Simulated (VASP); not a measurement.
# Te2Mo in VASP: notebook

Te2Mo is run at these levels: r2SCAN; tasks: single point.

Everything below comes from runs of VASP 6.6.1. Logs are shortened: lines on timing, memory, paths and dates and some standing lists are left out, and cuts for length are marked.

## (1) The cell of the first run

The cell holds a slab with vacuum, 3 atoms: a = 3.455 Å, b = 3.535 Å, c = 31.534 Å, α = 90.00°, β = 90.00°, γ = 119.25°.

## (2) Single point, r2SCAN (uniaxial x strain -3.0%)

POSCAR reads:

```
Te2Mo
1.0
    3.4545203246      0.0000000000      0.0000000000
   -1.7272601623      3.0842292361      0.0000000000
    0.0000000000      0.0000000000     31.5341825584
Mo Te
1 2
Direct
    0.3347759184      0.6695518368      0.2854045759
    0.6659453741      0.3318907483      0.3427523464
    0.6659453741      0.3318907483      0.2280568054
```

INCAR.step1 reads:

```
SYSTEM = Te2Mo
ALGO     = Normal         ! electronic algorithm
DIPOL    = 0.5 0.5 0.285
EDIFF    = 1E-4           ! SCF threshold, eV
ENCUT    = 520            ! plane-wave cutoff, eV
GGA      = PE             ! functional
IDIPOL   = 3            
ISMEAR   = 0              ! smearing method
LASPH    = .True.         ! aspherical terms in the spheres
LCHARG   = .False.        ! write CHGCAR
LDIPOL   = .True.       
LREAL    = .False.        ! projectors in reciprocal space
LWAVE    = .True.         ! write WAVECAR
NBANDS   = 20             ! bands
NELM     = 80             ! most SCF steps
PREC     = Accurate       ! precision mode
SIGMA    = 0.01           ! smearing width, eV
```

INCAR.step2 reads:

```
SYSTEM = Te2Mo
ALGO     = Normal         ! electronic algorithm
DIPOL    = 0.5 0.5 0.285
EDIFF    = 1E-6           ! SCF threshold, eV
ENCUT    = 520            ! plane-wave cutoff, eV
IDIPOL   = 3            
ISIF     = 2              ! what is computed and relaxed
ISMEAR   = 0              ! smearing method
ISTART   = 1            
LASPH    = .True.         ! aspherical terms in the spheres
LCHARG   = .True.         ! write CHGCAR
LDIPOL   = .True.       
LELF     = .True.         ! ELF
LMIXTAU  = .True.       
LREAL    = .False.        ! projectors in reciprocal space
LVACPOTAV= .True.       
LVHAR    = .True.       
LWAVE    = .False.        ! write WAVECAR
METAGGA  = R2SCAN         ! meta-GGA
NBANDS   = 20             ! bands
NELM     = 80             ! most SCF steps
PREC     = Accurate       ! precision mode
SIGMA    = 0.01           ! smearing width, eV
```

KPOINTS reads:

```
k-points
0
Gamma
  12 12 1
  0 0 0
```

Potentials or basis: VASP PAW PBE potentials, release 64 (Mo_sv, Te).

Started as:

```bash
$ cat potpaw_PBE.64/Mo_sv/POTCAR potpaw_PBE.64/Te/POTCAR > POTCAR
$ cp INCAR.step1 INCAR
$ mpirun -np 1 vasp_std > vasp.out
$ cp INCAR.step2 INCAR
$ mpirun -np 1 vasp_std > vasp.out
```

OUTCAR:

```text
SYSTEM = Te2Mo
   EDIFF = 1E-6
   ENCUT = 520
   ISIF = 2
   ISMEAR = 0
   ISTART = 1
   LASPH = .True.
   LREAL = .False.
   METAGGA = R2SCAN
   NELM = 80
   PREC = Accurate

 ion  position               nearest neighbor table
   1  0.335  0.670  0.285-   2 2.71   3 2.71   2 2.71   3 2.71   2 2.73   3 2.73
   2  0.666  0.332  0.343-   1 2.71   1 2.71   1 2.73   3 3.62
   3  0.666  0.332  0.228-   1 2.71   1 2.71   1 2.73   2 3.62

  LATTYP: Found a base centered orthorhombic cell.
 ALAT       =     3.4545203246
 B/A-ratio  =     1.7856193893
 C/A-ratio  =     9.1283824078

  Lattice vectors:

 A1 = (   1.7272601623,  -3.0842292361,   0.0000000000)
 A2 = (   1.7272601623,   3.0842292361,   0.0000000000)
 A3 = (   0.0000000000,   0.0000000000,  31.5341825584)

Analysis of symmetry for initial positions (statically):
=====================================================================
 Subroutine PRICEL returns:
 Original cell was already a primitive cell.

 Routine SETGRP: Setting up the symmetry group for a
 base centered orthorhombic supercell.

 Subroutine GETGRP returns: Found  4 space group operations
 (whereof  2 operations were pure point group operations)
 out of a pool of  8 trial point group operations.

The static configuration has the point symmetry C_1h.
 The point group associated with its full space group is C_2v.

Analysis of symmetry for dynamics (positions and initial velocities):
=====================================================================
 Subroutine PRICEL returns:
 Original cell was already a primitive cell.

 Routine SETGRP: Setting up the symmetry group for a
 base centered orthorhombic supercell.

 Subroutine GETGRP returns: Found  4 space group operations
 (whereof  2 operations were pure point group operations)
 out of a pool of  8 trial point group operations.

The dynamic configuration has the point symmetry C_1h.
 The point group associated with its full space group is C_2v.

 Subroutine INISYM returns: Found  4 space group operations
 (whereof  2 operations are pure point group operations),
 and found     1 'primitive' translations

----------------------------------------------------------------------------------------

                                     Primitive cell

  volume of cell :     335.9820

  direct lattice vectors                    reciprocal lattice vectors
     3.454520325  0.000000000  0.000000000     0.289475790  0.162115058  0.000000000
    -1.727260162  3.084229236  0.000000000     0.000000000  0.324230115  0.000000000
     0.000000000  0.000000000 31.534182558     0.000000000  0.000000000  0.031711620

  length of vectors
     3.454520325  3.534953698 31.534182558     0.331779332  0.324230115  0.031711620

  position of ions in fractional coordinates (direct lattice)
     0.334775918  0.669551837  0.285404576
     0.665945374  0.331890748  0.342752346
     0.665945374  0.331890748  0.228056805

  ion indices of the primitive-cell ions
   primitive index   ion index
                 1           1
                 2           2
                 3           3

----------------------------------------------------------------------------------------

 KPOINTS: k-points

Automatic generation of k-mesh.
 Grid dimensions read from file:
 generate k-points for:   12   12    1

 Generating k-lattice:

  Cartesian coordinates                     Fractional coordinates (reciprocal lattice)
     0.024122982  0.013509588  0.000000000     0.083333333  0.000000000  0.000000000
     0.000000000  0.027019176  0.000000000     0.000000000  0.083333333  0.000000000
     0.000000000  0.000000000  0.031711620     0.000000000  0.000000000  1.000000000

  Length of vectors
     0.027648278  0.027019176  0.031711620

  Shift w.r.t. Gamma in fractional coordinates (k-lattice)
     0.000000000  0.000000000  0.000000000

 Subroutine IBZKPT returns following result:
 ===========================================

 Found     43 irreducible k-points:

 Following reciprocal coordinates:
            Coordinates               Weight
  0.000000  0.000000  0.000000      1.000000
  0.083333  0.000000  0.000000      4.000000
  0.166667 -0.000000  0.000000      4.000000
  0.250000  0.000000  0.000000      4.000000
  0.333333  0.000000  0.000000      4.000000
  0.416667 -0.000000  0.000000      4.000000
[... 16 lines left out ...]
  0.333333  0.166667  0.000000      4.000000
  0.416667  0.166667  0.000000      4.000000
 [... further k-points ...]
   k-points           NKPTS =     43   k-points in BZ     NKDIM =     43   number of bands    NBANDS=     20
   number of dos      NEDOS =    301   number of ions     NIONS =      3
   total plane-waves  NPLWV = 188160
   dimension x,y,z NGX =    28 NGY =   28 NGZ =  240
   dimension x,y,z NGXF=    56 NGYF=   56 NGZF=  480
   ions per type =               1   2
   NGX,Y,Z   is equivalent  to a cutoff of  13.47, 13.17, 12.65 a.u.
   NGXF,Y,Z  is equivalent  to a cutoff of  26.95, 26.34, 25.31 a.u.
 SYSTEM =  Te2Mo
   PREC   = accura    normal or accurate (medium, high low for compatibility)
   ISTART =      1    job   : 0-new  1-cont  2-samecut
   ICHARG =      0    charge: 1-file 2-atom 10-const
   ISPIN  =      1    spin polarized calculation?
   LNONCOLLINEAR =      F non collinear calculations
   LSORBIT =      F    spin-orbit coupling
   LASPH  =      T    aspherical Exc in radial PAW
   ENCUT  =  520.0 eV  38.22 Ry    6.18 a.u.   6.42  6.57 58.63*2*pi/ulx,y,z
   NELM   =     80;   NELMIN=  2; NELMDL=  0     # of ELM steps
   EDIFF  = 0.1E-05   stopping-criterion for ELM
   LREAL  =      F    real-space projection
   EDIFFG = 0.1E-04   stopping-criterion for IOM
   NSW    =      0    number of steps for IOM
   IBRION =     -1    ionic relax: 0-MD 1-quasi-New 2-CG
   NFREE  =      0    steps in history (QN), initial steepest desc. (CG)
   ISIF   =      2    stress and relaxation
   ISYM   =      2    0-nonsym 1-usesym 2-fastsym
   POTIM  = 0.5000    time-step for ionic-motion
   TEBEG  =    0.0;   TEEND  =   0.0 temperature during run
   PSTRESS=    0.0 pullay stress
   NELECT =      26.0000    total number of electrons
   NUPDOWN=      -1.0000    fix difference up-down
   EMIN   =  10.00;   EMAX   =-10.00  energy-range for DOS
   EFERMI =   0.00;   METHOD = LEGACY
   ISMEAR =     0;   SIGMA  =   0.01  broadening in eV -4-tet -1-fermi 0-gaus
   EFERMI_NEDOS =   21; number of points for ismear=-14 and -15
   IALGO  =     38    algorithm
   IMIX   =      4    mixing-type and parameters
     AMIX     =   0.40;   BMIX     =  1.00
     AMIX_MAG =   1.60;   BMIX_MAG =  1.00
  volume/ion in A,a.u.               =     111.99       755.77
  Fermi-wavevector in a.u.,A,eV,Ry     =   0.697633  1.318336  6.621852  0.486692
  Thomas-Fermi vector in A             =   1.781015
   LORBIT       =      0    0 simple, 1 ext, 2 COOP (PROOUT), +10 PAW based schemes
   METAGGA = R2SCAN    functional components
   LHFCALC =     F    Hartree Fock is set to
   AEXX    =    0.0000 exact exchange contribution
   IVDW    =     0    specifies the selected vdW correction
   LEPSILON=     F    determine dielectric tensor
   LRPA    =     F    only Hartree local field effects (RPA)
 non-spin polarized calculation
 Gauss-broadening in eV      SIGMA  =   0.01
  energy-cutoff  :      520.00
  volume of cell :      335.98
 maximum number of plane-waves:      9119
 NGX is ok and might be reduce to    28
   NGX = 13   NGY = 13   NGZ =117

 dipolmoment           0.000000      0.000000      0.000002 electrons x Angstroem

 number of electron      26.0000001 magnetization

 dipolmoment           0.000000      0.000000     -0.000000 electrons x Angstroem

 Free energy of the ion-electron system (eV)
  ---------------------------------------------------
  ext. energy  EPLUGINS =         0.00000000
  ---------------------------------------------------
  free energy    TOTEN  =       -77.74097279 eV

  energy without entropy =      -77.74097279  energy(sigma->0) =      -77.74097279

 E-fermi :  -1.9875     XC(G=0):  -2.7129

 val. band max:       -2.1115709045   @ k =   0.3333   0.3333   0.0000
 cond. band min:      -0.8592650287   @ k =   0.3333   0.3333   0.0000
 fundamental gap:      1.2523058759
 Fermi energy:        -1.9875389442

 k-point     1 :       0.0000    0.0000    0.0000
  band No.  band energies     occupation
      1     -64.7250      2.00000
      2     -38.1788      2.00000
      3     -38.0625      2.00000
      4     -38.0168      2.00000
      5     -15.3962      2.00000
      6     -14.3730      2.00000
[... 12 lines left out ...]
     19       2.8061      0.00000
     20       3.0007      0.00000

 k-point     2 :       0.0833    0.0000    0.0000
  band No.  band energies     occupation
      1     -64.7242      2.00000
      2     -38.1765      2.00000
      3     -38.0665      2.00000
      4     -38.0256      2.00000
      5     -15.2894      2.00000
      6     -14.2980      2.00000
[... 12 lines left out ...]
     19       2.9252      0.00000
     20       3.1203      0.00000

 k-point     3 :       0.1667   -0.0000    0.0000
  band No.  band energies     occupation
      1     -64.7219      2.00000
      2     -38.1702      2.00000
      3     -38.0808      2.00000
      4     -38.0461      2.00000
      5     -14.9784      2.00000
      6     -14.0798      2.00000
[... 12 lines left out ...]
     19       3.2755      0.00000
     20       3.4611      0.00000

 k-point     4 :       0.2500    0.0000    0.0000
  band No.  band energies     occupation
      1     -64.7188      2.00000
      2     -38.1615      2.00000
      3     -38.1098      2.00000
      4     -38.0645      2.00000
      5     -14.4955      2.00000
      6     -13.7426      2.00000
[... 12 lines left out ...]
     19       3.8362      0.00000
     20       4.0201      0.00000

 k-point     5 :       0.3333    0.0000    0.0000
  band No.  band energies     occupation
      1     -64.7158      2.00000
      2     -38.1528      2.00000
      3     -38.1446      2.00000
      4     -38.0767      2.00000
      5     -13.9109      2.00000
      6     -13.3417      2.00000
[... 12 lines left out ...]
     19       4.2279      0.00000
     20       4.4099      0.00000
[... 353 lines left out ...]
      6     -13.6046      2.00000
[... 12 lines left out ...]
     19       4.1431      0.00000
     20       4.3282      0.00000

 k-point    22 :       0.2500    0.1667    0.0000
  band No.  band energies     occupation
      1     -64.7153      2.00000
      2     -38.1537      2.00000
      3     -38.1507      2.00000
      4     -38.0777      2.00000
      5     -13.7326      2.00000
      6     -13.2342      2.00000
[... 12 lines left out ...]
     19       4.6598      0.00000
     20       4.8180      0.00000

 k-point    23 :       0.3333    0.1667    0.0000
  band No.  band energies     occupation
      1     -64.7131      2.00000
      2     -38.1663      2.00000
      3     -38.1449      2.00000
      4     -38.0968      2.00000
      5     -13.2357      2.00000
      6     -12.8984      2.00000
[... 12 lines left out ...]
     19       5.1841      0.00000
     20       5.2409      0.00000

 k-point    24 :       0.4167    0.1667    0.0000
  band No.  band energies     occupation
      1     -64.7122      2.00000
      2     -38.1699      2.00000
      3     -38.1425      2.00000
      4     -38.1066      2.00000
      5     -13.0009      2.00000
      6     -12.7390      2.00000
[... 12 lines left out ...]
     19       5.2800      0.00000
     20       5.3187      0.00000

 [... further k-points ...]

------------------------ aborting loop because EDIFF is reached ----------------------------------------

 vacuum level on the upper side and lower side of the slab       (xc-potential included)        -0.034        -0.034

  FORCE on cell =-STRESS in cart. coord.  units (eV):
  Direction    XX          YY          ZZ          XY          YZ          ZX
  --------------------------------------------------------------------------------------
  -------------------------------------------------------------------------------------
  Total        2.0157706      0.4560403      0.0847308      0.0000000      0.0000000      0.0000000
  in kB        9.6124858      2.1746922      0.4040506      0.0000000      0.0000000      0.0000000
  external PRESSURE =       4.0637429 kB  Pullay stress =       0.0000000 kB

 VOLUME and BASIS-vectors are now :
 -----------------------------------------------------------------------------
  energy-cutoff  :      520.00
  volume of cell :      335.98
      direct lattice vectors                 reciprocal lattice vectors
     3.454520325  0.000000000  0.000000000     0.289475790  0.162115058  0.000000000
    -1.727260162  3.084229236  0.000000000     0.000000000  0.324230115  0.000000000
     0.000000000  0.000000000 31.534182558     0.000000000  0.000000000  0.031711620

 POSITION                                       TOTAL-FORCE (eV/Angst)
 -----------------------------------------------------------------------------------
      0.00000      2.06505      9.00000         0.000000     -0.000860      0.000000
      1.72726      1.02363     10.80842        -0.000000      0.000430      0.026326
      1.72726      1.02363      7.19158        -0.000000      0.000430     -0.026326
 -----------------------------------------------------------------------------------
    total drift:                               -0.000001     -0.000091     -0.000004

  FREE ENERGIE OF THE ION-ELECTRON SYSTEM (eV)
  ---------------------------------------------------
  free  energy   TOTEN  =       -77.7409727859 eV

  energy  without entropy=      -77.7409727859  energy(sigma->0) =      -77.74097279

 vacuum level on the upper side and lower side of the slab         2.878         2.878
```

Run time: 55 min. Hardware: 1 thread of Oxide Virtual Turin-like, shared host; peak memory 0.65 GiB.

What came out:

| Item | Value |
| --- | --- |
| Free energy | -77.7410 eV |
| Largest force | 0.026 eV/Å |
| Band gap on the k mesh | 1.25 eV |
| Ionisation potential of the upper face | 4.99 eV |

Forces in eV/Å, atoms in the order of the input:
```
Mo   0.000 -0.001  0.000
Te   0.000  0.000  0.026
Te   0.000  0.000 -0.026
```

Levels at points of the mesh, in eV from the valence-band top:
| k point | band 11 | band 12 | band 13 | band 14 | band 15 | band 16 |
| --- | --- | --- | --- | --- | --- | --- |
| (0.00, 0.00, 0.00) | -1.04 | -0.84 | -0.57 | 3.20 | 3.44 | 3.45 |
| (0.50, 0.00, 0.00) | -1.80 | -0.78 | -0.46 | 1.55 | 1.97 | 3.54 |
| (0.00, 0.50, 0.00) | -1.94 | -0.91 | -0.10 | 1.60 | 1.89 | 3.60 |

Caveat: the cell differs from its parent crystal (uniaxial x strain -3.0%); the PAW data sets were made with another functional, which shifts forces and pressure a little; spin-orbit coupling is left out, which moves the levels of the heavy elements.

## (3) Single point, r2SCAN (uniaxial x strain -2.0%)

POSCAR reads:

```
Te2Mo
1.0
    3.4901339362      0.0000000000      0.0000000000
   -1.7450669681      3.0842292361      0.0000000000
    0.0000000000      0.0000000000     31.5341825584
Mo Te
1 2
Direct
    0.3342930556      0.6685861113      0.2854045759
    0.6661868055      0.3323736110      0.3425465828
    0.6661868055      0.3323736110      0.2282625690
```

INCAR.step1 reads:

```
SYSTEM = Te2Mo
PREC = Accurate
ENCUT = 520
ISMEAR = 0
SIGMA = 0.01
LREAL = .False.
LASPH = .True.
NELM = 100
LDIPOL = .True.
IDIPOL = 3
DIPOL = 0.5 0.5 0.285
NBANDS = 20
GGA = PE
ALGO = Normal
EDIFF = 1E-4
LWAVE = .True.
LCHARG = .False.
```

INCAR.step2 reads:

```
SYSTEM = Te2Mo
PREC = Accurate
ENCUT = 520
EDIFF = 1E-7
ISMEAR = 0
SIGMA = 0.01
LREAL = .False.
LASPH = .True.
NELM = 100
ALGO = Normal
ISIF = 2
LWAVE = .False.
LCHARG = .True.
LDIPOL = .True.
IDIPOL = 3
DIPOL = 0.5 0.5 0.285
METAGGA = R2SCAN
LMIXTAU = .True.
LELF = .True.
LVHAR = .True.
LVACPOTAV = .True.
NBANDS = 20
ISTART = 1
```

KPOINTS reads:

```
regular mesh
0
Gamma
  12 12 1
  0 0 0
```

Potentials or basis: VASP PAW PBE potentials, release 64 (Mo_sv, Te).

Started as:

```bash
$ cat potpaw_PBE.64/Mo_sv/POTCAR potpaw_PBE.64/Te/POTCAR > POTCAR
$ cp INCAR.step1 INCAR
$ mpirun -np 1 vasp_std > vasp.out
$ cp INCAR.step2 INCAR
$ mpirun -np 1 vasp_std > vasp.out
```

It took 52 min on 1 thread of Oxide Virtual Turin-like, shared host; peak memory 0.66 GiB.

Results (log left out):

| Item | Value |
| --- | --- |
| Free energy | -77.7578 eV |
| Largest force | 0.025 eV/Å |
| Band gap on the k mesh | 1.21 eV |
| Ionisation potential of the upper face | 5.01 eV |

Forces on the atoms (eV/Å):
```
Mo   0.000  0.000  0.000
Te   0.000  0.000  0.025
Te   0.000  0.000 -0.025
```

Levels at points of the mesh, in eV from the valence-band top:
```
           k point  band 10  band 11  band 12  band 13  band 14  band 15  band 16  band 17
(0.00, 0.00, 0.00)    -1.69    -1.03    -0.90    -0.52     3.19     3.34     3.47     3.68
(0.50, 0.00, 0.00)    -2.55    -1.77    -0.77    -0.46     1.52     1.92     3.55     3.85
(0.00, 0.50, 0.00)    -2.34    -1.86    -0.86    -0.23     1.55     1.87     3.59     3.99
```

Caveat: the cell differs from its parent crystal (uniaxial x strain -2.0%); the PAW data sets were made with another functional, which shifts forces and pressure a little; spin-orbit coupling is left out, which moves the levels of the heavy elements.
